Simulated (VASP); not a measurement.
# PN (Pm-3m) in VASP: a series of runs

The runs below take PN through single point, relaxation of cell and atoms, with PBE+D3(BJ).

Everything below comes from runs of VASP 6.6.1. Logs are shortened: lines on timing, memory, paths and dates and some standing lists are left out, and cuts for length are marked.

### Step 1. The cell of the first run

The structure is cubic, space group Pm-3m (No. 221). Conventional cell: a = 2.643 Å, b = 2.643 Å, c = 2.643 Å, α = 90.00°, β = 90.00°, γ = 90.00°. Within 3.0 Å of P (site symmetry m-3m) lie 8 N at 2.29 Å and 6 P at 2.64 Å. N (site symmetry m-3m) has 8 P at 2.29 Å and 6 N at 2.64 Å within 3.0 Å.

The cell was generated, and may not be a known phase.

### Step 2. Single point, PBE+D3(BJ)

Input file INCAR:

```
PREC = Accurate ; ENCUT = 600
EDIFF = 1E-6 ; ISMEAR = 0
SIGMA = 0.1 ; LREAL = F
LASPH = T ; NELM = 120
ALGO = Normal ; ISIF = 2
LWAVE = F ; LCHARG = T
GGA = PE ; IVDW = 12
LELF = T ; LVHAR = T
NBANDS = 12 ; GGA_COMPAT = F
```

Input file KPOINTS:

```
Automatic mesh
0
Gamma
  20 20 20
```

Input file POSCAR:

```
PN
1.0
    2.6429850462      0.0000000000      0.0000000000
    0.0000000000      2.6429850462      0.0000000000
    0.0000000000      0.0000000000      2.6429850462
P N
1 1
Direct
    0.0000000000      0.0000000000      0.0000000000
    0.5000000000      0.5000000000      0.5000000000
```

Potentials or basis: VASP PAW PBE potentials, release 64 (P, N).

On the command line:

```console
cat potpaw_PBE.64/P/POTCAR potpaw_PBE.64/N/POTCAR > POTCAR
mpirun -np 1 vasp_std > vasp.out
```

OUTCAR:

```text
PREC = Accurate
   ENCUT = 600
   EDIFF = 1E-6
   ISMEAR = 0
   LREAL = F
   LASPH = T
   NELM = 120
   ISIF = 2
   GGA = PE
   IVDW = 12
 IVDW          = 12

 ion  position               nearest neighbor table
   1  0.000  0.000  0.000-   2 2.29   2 2.29   2 2.29   2 2.29   2 2.29   2 2.29   2 2.29   2 2.29

   2  0.500  0.500  0.500-   1 2.29   1 2.29   1 2.29   1 2.29   1 2.29   1 2.29   1 2.29   1 2.29

  LATTYP: Found a simple cubic cell.
 ALAT       =     2.6429850462

  Lattice vectors:

 A1 = (   2.6429850462,   0.0000000000,   0.0000000000)
 A2 = (   0.0000000000,   2.6429850462,   0.0000000000)
 A3 = (   0.0000000000,   0.0000000000,   2.6429850462)

Analysis of symmetry for initial positions (statically):
=====================================================================
 Subroutine PRICEL returns:
 Original cell was already a primitive cell.

 Routine SETGRP: Setting up the symmetry group for a
 simple cubic supercell.

 Subroutine GETGRP returns: Found 48 space group operations
 (whereof 48 operations were pure point group operations)
 out of a pool of 48 trial point group operations.

The static configuration has the point symmetry O_h .

Analysis of symmetry for dynamics (positions and initial velocities):
=====================================================================
 Subroutine PRICEL returns:
 Original cell was already a primitive cell.

 Routine SETGRP: Setting up the symmetry group for a
 simple cubic supercell.

 Subroutine GETGRP returns: Found 48 space group operations
 (whereof 48 operations were pure point group operations)
 out of a pool of 48 trial point group operations.

The dynamic configuration has the point symmetry O_h .

 Subroutine INISYM returns: Found 48 space group operations
 (whereof 48 operations are pure point group operations),
 and found     1 'primitive' translations

----------------------------------------------------------------------------------------

                                     Primitive cell

  volume of cell :      18.4622

  direct lattice vectors                    reciprocal lattice vectors
     2.642985046  0.000000000  0.000000000     0.378360067  0.000000000  0.000000000
     0.000000000  2.642985046  0.000000000     0.000000000  0.378360067  0.000000000
     0.000000000  0.000000000  2.642985046     0.000000000  0.000000000  0.378360067

  length of vectors
     2.642985046  2.642985046  2.642985046     0.378360067  0.378360067  0.378360067

  position of ions in fractional coordinates (direct lattice)
     0.000000000  0.000000000  0.000000000
     0.500000000  0.500000000  0.500000000

  ion indices of the primitive-cell ions
   primitive index   ion index
                 1           1
                 2           2

----------------------------------------------------------------------------------------

 KPOINTS: Automatic mesh

Automatic generation of k-mesh.
 Grid dimensions read from file:
 generate k-points for:   20   20   20

 Generating k-lattice:

  Cartesian coordinates                     Fractional coordinates (reciprocal lattice)
     0.018918003  0.000000000  0.000000000     0.050000000  0.000000000  0.000000000
     0.000000000  0.018918003  0.000000000     0.000000000  0.050000000  0.000000000
     0.000000000  0.000000000  0.018918003     0.000000000  0.000000000  0.050000000

  Length of vectors
     0.018918003  0.018918003  0.018918003

  Shift w.r.t. Gamma in fractional coordinates (k-lattice)
     0.000000000  0.000000000  0.000000000

 Subroutine IBZKPT returns following result:
 ===========================================

 Found    286 irreducible k-points:

 Following reciprocal coordinates:
            Coordinates               Weight
  0.000000  0.000000  0.000000      1.000000
  0.050000  0.000000  0.000000      6.000000
  0.100000  0.000000  0.000000      6.000000
  0.150000  0.000000  0.000000      6.000000
  0.200000  0.000000  0.000000      6.000000
  0.250000  0.000000  0.000000      6.000000
[... 16 lines left out ...]
  0.150000  0.100000  0.000000     24.000000
  0.200000  0.100000  0.000000     24.000000
 [... further k-points ...]
   k-points           NKPTS =    286   k-points in BZ     NKDIM =    286   number of bands    NBANDS=     12
   number of dos      NEDOS =    301   number of ions     NIONS =      2
   total plane-waves  NPLWV =  13824
   dimension x,y,z NGX =    24 NGY =   24 NGZ =   24
   dimension x,y,z NGXF=    48 NGYF=   48 NGZF=   48
   ions per type =               1   1
   NGX,Y,Z   is equivalent  to a cutoff of  15.10, 15.10, 15.10 a.u.
   NGXF,Y,Z  is equivalent  to a cutoff of  30.19, 30.19, 30.19 a.u.
 SYSTEM =  unknown system
   PREC   = accura    normal or accurate (medium, high low for compatibility)
   ISTART =      0    job   : 0-new  1-cont  2-samecut
   ICHARG =      2    charge: 1-file 2-atom 10-const
   ISPIN  =      1    spin polarized calculation?
   LNONCOLLINEAR =      F non collinear calculations
   LSORBIT =      F    spin-orbit coupling
   LASPH  =      T    aspherical Exc in radial PAW
   ENCUT  =  600.0 eV  44.10 Ry    6.64 a.u.   5.28  5.28  5.28*2*pi/ulx,y,z
   NELM   =    120;   NELMIN=  2; NELMDL= -5     # of ELM steps
   EDIFF  = 0.1E-05   stopping-criterion for ELM
   LREAL  =      F    real-space projection
   EDIFFG = 0.1E-04   stopping-criterion for IOM
   NSW    =      0    number of steps for IOM
   IBRION =     -1    ionic relax: 0-MD 1-quasi-New 2-CG
   NFREE  =      0    steps in history (QN), initial steepest desc. (CG)
   ISIF   =      2    stress and relaxation
   ISYM   =      2    0-nonsym 1-usesym 2-fastsym
   POTIM  = 0.5000    time-step for ionic-motion
   TEBEG  =    0.0;   TEEND  =   0.0 temperature during run
   PSTRESS=    0.0 pullay stress
   NELECT =      10.0000    total number of electrons
   NUPDOWN=      -1.0000    fix difference up-down
   EMIN   =  10.00;   EMAX   =-10.00  energy-range for DOS
   EFERMI =   0.00;   METHOD = LEGACY
   ISMEAR =     0;   SIGMA  =   0.10  broadening in eV -4-tet -1-fermi 0-gaus
   EFERMI_NEDOS =   21; number of points for ismear=-14 and -15
   IALGO  =     38    algorithm
   IMIX   =      4    mixing-type and parameters
     AMIX     =   0.40;   BMIX     =  1.00
     AMIX_MAG =   1.60;   BMIX_MAG =  1.00
  volume/ion in A,a.u.               =       9.23        62.29
  Fermi-wavevector in a.u.,A,eV,Ry     =   1.334484  2.521810 24.229912  1.780848
  Thomas-Fermi vector in A             =   2.463262
   LORBIT       =      0    0 simple, 1 ext, 2 COOP (PROOUT), +10 PAW based schemes
   GGA     = PE    functional components
   LHFCALC =     F    Hartree Fock is set to
   AEXX    =    0.0000 exact exchange contribution
   IVDW    =    12    specifies the selected vdW correction
   LEPSILON=     F    determine dielectric tensor
   LRPA    =     F    only Hartree local field effects (RPA)
 non-spin polarized calculation
 Gauss-broadening in eV      SIGMA  =   0.10
  energy-cutoff  :      600.00
  volume of cell :       18.46
 maximum number of plane-waves:       632
 NGX is ok and might be reduce to    24

 number of electron      10.0000000 magnetization

 number of electron       9.9999999 magnetization

 Free energy of the ion-electron system (eV)
  ---------------------------------------------------
  ext. energy  EPLUGINS =         0.00000000
  ---------------------------------------------------
  free energy    TOTEN  =       -10.04790736 eV

  energy without entropy =      -10.04484753  energy(sigma->0) =      -10.04637745

 E-fermi :  10.7905     XC(G=0): -12.6841

 val. band max:       10.7894029557   @ k =   0.2500   0.1500   0.0000
 cond. band min:      10.8020236181   @ k =   0.4000   0.4000   0.2500
 fundamental gap:      0.0126206624
 Fermi energy:        10.7905212949

 k-point     1 :       0.0000    0.0000    0.0000
  band No.  band energies     occupation
      1      -9.1041      2.00000
      2       5.1616      2.00000
      3       7.6986      2.00000
      4       7.6986      2.00000
      5       7.6986      2.00000
      6      15.8053      0.00000
      7      15.8053      0.00000
      8      18.4940      0.00000
      9      18.4940      0.00000
     10      18.4940      0.00000
     11      30.0057      0.00000
     12      30.0057      0.00000

 k-point     2 :       0.0500    0.0000    0.0000
  band No.  band energies     occupation
      1      -9.0583      2.00000
      2       4.8986      2.00000
      3       7.7324      2.00000
      4       7.7324      2.00000
      5       7.7656      2.00000
      6      15.8503      0.00000
      7      15.9183      0.00000
      8      18.4242      0.00000
      9      18.4242      0.00000
     10      18.5851      0.00000
     11      29.8925      0.00000
     12      29.9154      0.00000

 k-point     3 :       0.1000    0.0000    0.0000
  band No.  band energies     occupation
      1      -8.9214      2.00000
      2       4.2069      2.00000
      3       7.8329      2.00000
      4       7.8329      2.00000
      5       7.9318      2.00000
      6      15.9845      0.00000
      7      16.0766      0.00000
      8      18.2179      0.00000
      9      18.2179      0.00000
     10      18.9842      0.00000
     11      29.6051      0.00000
     12      29.6052      0.00000
[... 286 lines left out ...]
 k-point    23 :       0.1500    0.1000    0.0000
  band No.  band energies     occupation
      1      -8.5133      2.00000
      2       3.1318      2.00000
      3       6.3722      2.00000
      4       8.1267      2.00000
      5       9.4314      2.00000
      6      15.5320      0.00000
      7      16.3382      0.00000
      8      17.7247      0.00000
      9      18.1830      0.00000
     10      20.5155      0.00000
     11      28.3313      0.00000
     12      28.3990      0.00000

 k-point    24 :       0.2000    0.1000    0.0000
  band No.  band energies     occupation
      1      -8.1993      2.00000
      2       2.2089      2.00000
      3       6.3739      2.00000
      4       8.3446      2.00000
      5       9.8230      2.00000
      6      14.9450      0.00000
      7      16.2999      0.00000
      8      17.3522      0.00000
      9      18.4113      0.00000
     10      21.6959      0.00000
     11      27.7511      0.00000
     12      28.0253      0.00000

 [... further k-points ...]

------------------------ aborting loop because EDIFF is reached ----------------------------------------

 Edisp (eV)   -0.71485

 E8    (eV) :    -0.2440

  FORCE on cell =-STRESS in cart. coord.  units (eV):
  Direction    XX          YY          ZZ          XY          YZ          ZX
  --------------------------------------------------------------------------------------
  -------------------------------------------------------------------------------------
  Total      -0.04950    -0.04950    -0.04950    -0.00000    -0.00000     0.00000
  in kB      -4.29598    -4.29598    -4.29598    -0.00000    -0.00000     0.00000
  external pressure =       -4.30 kB  Pullay stress =        0.00 kB

 VOLUME and BASIS-vectors are now :
 -----------------------------------------------------------------------------
  energy-cutoff  :      600.00
  volume of cell :       18.46
      direct lattice vectors                 reciprocal lattice vectors
     2.642985046  0.000000000  0.000000000     0.378360067  0.000000000  0.000000000
     0.000000000  2.642985046  0.000000000     0.000000000  0.378360067  0.000000000
     0.000000000  0.000000000  2.642985046     0.000000000  0.000000000  0.378360067

 POSITION                                       TOTAL-FORCE (eV/Angst)
 -----------------------------------------------------------------------------------
      0.00000      0.00000      0.00000         0.000000      0.000000      0.000000
      1.32149      1.32149      1.32149         0.000000      0.000000      0.000000
 -----------------------------------------------------------------------------------
    total drift:                                0.000000     -0.000000     -0.000000

  FREE ENERGIE OF THE ION-ELECTRON SYSTEM (eV)
  ---------------------------------------------------
  free  energy   TOTEN  =       -10.7627588992 eV

  energy  without entropy=      -10.7596990620  energy(sigma->0) =      -10.76122898
```

Wall time 37 s (1 thread of Intel Xeon (Emerald Rapids), shared host); peak memory 0.2 GiB.

What came out:

```
Free energy                : -10.7628 eV
Pressure                   : -0.4 GPa
Band gap on the k mesh     : zero (bands 5 and 6 overlap by 4.62 eV)
Dispersion energy per atom : -0.357 eV
```

### Step 3. Relaxation of cell and atoms, PBE+D3(BJ)

Input file INCAR:

```
PREC = Accurate
ENCUT = 600
EDIFF = 1E-7
ISMEAR = 0
SIGMA = 0.1
LREAL = F
LASPH = T
NELM = 120
ALGO = Normal
ISIF = 3
LWAVE = F
LCHARG = F
GGA = PE
IVDW = 12
IBRION = 2
NSW = 100
EDIFFG = -0.01
GGA_COMPAT = F
NELMIN = 4
```

KPOINTS is that of step 2.

Input file POSCAR:

```
PN
1.0
    2.6414198490      0.0000000000      0.0000000000
    0.0000000000      2.6414198490      0.0000000000
    0.0000000000      0.0000000000      2.6414198490
P N
1 1
Direct
    0.0000000000      0.0000000000      0.0000000000
    0.5000000000      0.5000000000      0.5000000000
```

Potentials or basis: VASP PAW PBE potentials, release 64 (P, N).

On the command line:

```console
cat potpaw_PBE.64/P/POTCAR potpaw_PBE.64/N/POTCAR > POTCAR
mpirun -np 1 vasp_std > vasp.out
```

Run time: 30 s. Hardware: 1 thread of Intel Xeon 8481C, shared host; peak memory 0.19 GiB.

The run converged. Its results:

- Free energy: -10.7628 eV
- Pressure after relaxing: -0.1 GPa
- Band gap on the k mesh: zero (bands 5 and 6 overlap by 4.63 eV)
- Dispersion energy per atom: -0.358 eV

Final structure:
```yaml
crystal:
  lattice:
    - [2.64142, 0.00000, 0.00000]
    - [0.00000, 2.64142, 0.00000]
    - [0.00000, 0.00000, 2.64142]
  atoms:
    - { symbol: P, position: [0.00000, 0.00000, 0.00000] }
    - { symbol: N, position: [0.50000, 0.50000, 0.50000] }
```

Levels at points of the mesh, in eV from the Fermi level:
```csv
k point,band 3,band 4,band 5,band 6,band 7,band 8
"(0.00, 0.00, 0.00)",-3.10,-3.10,-3.10,5.01,5.01,7.72
"(0.50, 0.00, 0.00)",-1.13,-1.13,-0.26,1.83,4.16,4.16
"(0.50, 0.50, 0.00)",-9.05,-9.05,-0.09,4.97,4.97,6.33
"(0.50, 0.50, 0.50)",-5.23,-5.23,-5.10,-3.56,-3.56,-3.56
```

Caveat: the relaxation stopped at its first step, so nothing moved.
